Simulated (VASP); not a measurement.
CdS: single point with PBE

The system is CdS.

```xyz
4
Lattice="4.4085 0.0000 0.0000 -2.2043 3.8179 0.0000 0.0000 0.0000 5.7481" Properties=species:S:1:pos:R:3 pbc="T T T"
Cd    0.0000    2.5453    1.4370
Cd    2.2043    1.2726    4.3111
S     2.2043    1.2726    1.4370
S     0.0000    2.5453    4.3111
```

```
Program             : VASP 6.6.1
Task                : single point
Functional          : PBE
Potentials or basis : VASP PAW PBE potentials, release 64 (Cd, S)
Cutoff              : 500 eV
k mesh              : 3 × 3 × 2
Occupations         : gaussian, width 0.01 eV
Spin                : no spin polarisation
```

| Quantity | Value |
| --- | --- |
| Pressure | 2.1 GPa |
| Band gap on the k mesh | 0.97 eV (least direct gap 1.23 eV) |

Stress tensor (GPa, compression positive):
```
2.69 0.00 0.00
0.00 2.69 0.00
0.00 0.00 0.82
```

Levels at points of the mesh, in eV from the valence-band top:
| k point | band 16 | band 17 | band 18 | band 19 | band 20 | band 21 |
| --- | --- | --- | --- | --- | --- | --- |
| (0.00, 0.00, 0.00) | -0.35 | -0.27 | -0.27 | 0.97 | 1.07 | 5.65 |
| (0.00, 0.00, 0.50) | -0.72 | -0.72 | -0.72 | 2.87 | 2.87 | 5.78 |

It took 14 s on 1 thread of AMD EPYC 7R43 64-Core Processor (Zen 3) (shared host), peak memory 0.16 GiB.

Caveat: the k points lie up to 0.55 Å⁻¹ apart; an odd mesh through Γ misses points on the zone boundary, where band edges can lie.
